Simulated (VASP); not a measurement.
**Zn3CuS4: relaxation of cell and atoms with PBE**

Crystal: Zn3CuS4.

```
CELL_PARAMETERS angstrom
5.37363 0.00000 0.00000
0.00000 5.37363 0.00000
0.00000 0.00000 5.37363
ATOMIC_POSITIONS crystal
Zn 0.50000 0.50000 0.00000
Zn 0.50000 0.00000 0.50000
Zn 0.00000 0.50000 0.50000
Cu 0.00000 0.00000 0.00000
S 0.75389 0.75389 0.24611
S 0.75389 0.24611 0.75389
S 0.24611 0.75389 0.75389
S 0.24611 0.24611 0.24611
```

The cell was generated, and may not be a known phase.

```
Program                : VASP 6.6.1
Task                   : relaxation of cell and atoms
Functional             : PBE
Potentials or basis    : VASP PAW PBE potentials, release 64 (Zn, Cu, S)
Cutoff                 : 600 eV
k mesh                 : 6 × 6 × 6
Occupations            : gaussian, width 0.1 eV
Spin                   : no spin polarisation
Dipole correction      : no
Further INCAR settings : ALGO = Normal; EDIFF = 1e-07; IBRION = 2; EDIFFG = -0.01; NSW = 100; ISIF = 3
```

```json
{"Relaxed volume": "19.60 Å³/atom", "Relaxed cell": "a = 5.392 Å, b = 5.392 Å, c = 5.392 Å, α = 90.00°, β = 90.00°, γ = 90.00°", "Space group after relaxing (to 0.1 Å)": "P-43m (No. 215)", "Energy gained by relaxing": "0.5 meV/atom", "Ionic steps": "3", "Pressure after relaxing": "0.0 GPa", "Band gap on the k mesh": "zero (an odd number of electrons rules out a gap without spin polarisation)"}
```

Step by step:
| step | energy change (eV) | largest force (eV/Å) | pressure (GPa) | volume (Å³) |
| --- | --- | --- | --- | --- |
| 1 | 0.0000 | 0.0081 | 0.76 | 155.17 |
| 2 | -0.0034 | 0.0013 | -0.20 | 157.25 |
| 3 | -0.0037 | 0.0006 | 0.01 | 156.78 |

Final structure:
```cif
data_structure
_symmetry_space_group_name_H-M 'P 1'
_symmetry_Int_Tables_number 1
_cell_length_a 5.3921
_cell_length_b 5.3921
_cell_length_c 5.3921
_cell_angle_alpha 90.000
_cell_angle_beta 90.000
_cell_angle_gamma 90.000
_cell_volume 156.78
loop_
_atom_site_label
_atom_site_type_symbol
_atom_site_fract_x
_atom_site_fract_y
_atom_site_fract_z
_atom_site_occupancy
Zn1 Zn 0.50000 0.50000 0.00000 1
Zn2 Zn 0.50000 0.00000 0.50000 1
Zn3 Zn 0.00000 0.50000 0.50000 1
Cu1 Cu 0.00000 0.00000 0.00000 1
S1 S 0.75392 0.75392 0.24608 1
S2 S 0.75392 0.24608 0.75392 1
S3 S 0.24608 0.75392 0.75392 1
S4 S 0.24608 0.24608 0.24608 1
```

Levels at points of the mesh, in eV from the Fermi level:
| k point | band 32 | band 33 | band 34 | band 35 | band 36 | band 37 | band 38 | band 39 | band 40 | band 41 |
| --- | --- | --- | --- | --- | --- | --- | --- | --- | --- | --- |
| (0.00, 0.00, 0.00) | -1.71 | -1.71 | 0.42 | 0.42 | 0.42 | 2.22 | 3.56 | 3.56 | 3.56 | 4.07 |
| (0.50, 0.00, 0.00) | -1.33 | -1.33 | -0.95 | -0.42 | -0.42 | 4.45 | 4.45 | 4.77 | 4.86 | 5.78 |
| (0.50, 0.50, 0.00) | -1.14 | -0.98 | -0.58 | -0.22 | -0.22 | 4.76 | 4.76 | 4.85 | 5.61 | 6.55 |
| (0.50, 0.50, 0.50) | -0.59 | -0.59 | -0.04 | -0.04 | -0.04 | 3.28 | 3.28 | 3.28 | 4.20 | 6.88 |

It took 4.4 min on 1 thread of AMD EPYC 9R45 96-Core Processor (Zen 5), on a shared host, peak memory 0.4 GiB.

Caveat: an odd number of electrons without spin polarisation forces a metal; a magnetic or distorted state may lie lower. With open d or f shells a metallic result of PBE can be an artefact of self-interaction; +U or a hybrid may open a gap.
